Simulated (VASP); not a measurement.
Here is a VASP 6.6.1 calculation.

POSCAR

```
MgSe
1.0
    0.0000000000      2.9735414862      3.0330123159
    2.9735414862      0.0000000000      3.0330123159
    2.9735414862      2.9735414862      0.0000000000
Mg Se
1 1
Direct
    0.0000000000      0.0000000000      0.0000000000
    0.2500000000      0.2500000000      0.2500000000
```

INCAR.step1

```
SYSTEM = MgSe
PREC = Accurate
ENCUT = 660
ISMEAR = 0
SIGMA = 0.01
LREAL = .FALSE.
LASPH = .TRUE.
NELM = 120
NBANDS = 11
GGA = PE
ALGO = Normal
EDIFF = 1E-5
LWAVE = .TRUE.
LCHARG = .FALSE.
GGA_COMPAT = .FALSE.
```

File INCAR.step2:

```
SYSTEM = MgSe
PREC = Accurate
ENCUT = 660
EDIFF = 1E-6
ISMEAR = 0
SIGMA = 0.01
LREAL = .FALSE.
LASPH = .TRUE.
NELM = 120
ALGO = Normal
ISIF = 2
LWAVE = .FALSE.
LCHARG = .FALSE.
METAGGA = R2SCAN
LMIXTAU = .TRUE.
NBANDS = 11
ISTART = 1
GGA_COMPAT = .FALSE.
```

Contents of KPOINTS:

```
Automatic mesh
0
G
  8 8 8
  0 0 0
```

Potentials or basis: VASP PAW PBE potentials, release 64 (Mg, Se).

Command:

```console
$ cat potpaw_PBE.64/Mg/POTCAR potpaw_PBE.64/Se/POTCAR > POTCAR
$ cp INCAR.step1 INCAR
$ mpirun -np 1 vasp_std > vasp.out
$ cp INCAR.step2 INCAR
$ mpirun -np 1 vasp_std > vasp.out
```

Problem. What does it give for the band gap on the k mesh?

Solution. 3.20 eV.

Problem. Predict the pressure.

Solution. -1.2 GPa.

Stress tensor (GPa, compression positive):
```
-1.02  0.00  0.00
 0.00 -1.02  0.00
 0.00  0.00 -1.46
```

Caveat: the cell differs from its parent crystal (uniaxial z strain +2.0%); the PAW data sets were made with another functional, which shifts forces and pressure a little.

Timing: the r2SCAN single point behind this (2 atoms in its input) took 88 s on one MPI rank of Intel Xeon 6975P-C (Granite Rapids). The host was shared, so the time is rough.
